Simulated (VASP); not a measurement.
Input of a VASP 6.6.1 run:

The input INCAR:

```
SYSTEM = C
  ALGO = Normal
  EDIFF = 1E-7
  EDIFFG = -0.002
  ENCUT = 520
  GGA = PS
  GGA_COMPAT = .False.
  IBRION = 2
  ISIF = 2
  ISMEAR = 0
  LASPH = .True.
  LCHARG = .False.
  LREAL = .False.
  LWAVE = .False.
  NELM = 120
  NELMIN = 4
  NSW = 60
  PREC = Accurate
  SIGMA = 0.02
```

KPOINTS

```
k-points
0
Gamma
  9 9 9
  0 0 0
```

The input POSCAR:

```
C
1.0
    0.0204537212      1.7706338013      1.7706338013
    1.7706338013      0.0204537212      1.7706338013
    1.7706338013      1.7706338013      0.0204537212
C
2
Direct
   -0.0000972440     -0.0000972440     -0.0000972440
    0.2500972440      0.2500972440      0.2500972440
```

Potentials or basis: VASP PAW PBE potentials, release 64 (C).

The run is started by

```sh
$ cat potpaw_PBE.64/C/POTCAR > POTCAR
$ mpirun -np 1 vasp_std > vasp.out
```

(1) What does it give for the band gap on the k mesh?

(2) Estimate the energy gained by relaxing.

Answers

(1) 4.09 eV (least direct gap 5.27 eV).

(2) 0.1 meV/atom.

Caveat: the cell differs from its parent crystal (strained cell).

Cost: the PBEsol relaxation behind this (2 atoms in its input) took 26 s of wall time on one MPI rank of Intel Xeon 8259CL. The host was shared with other jobs, which can slow a run.
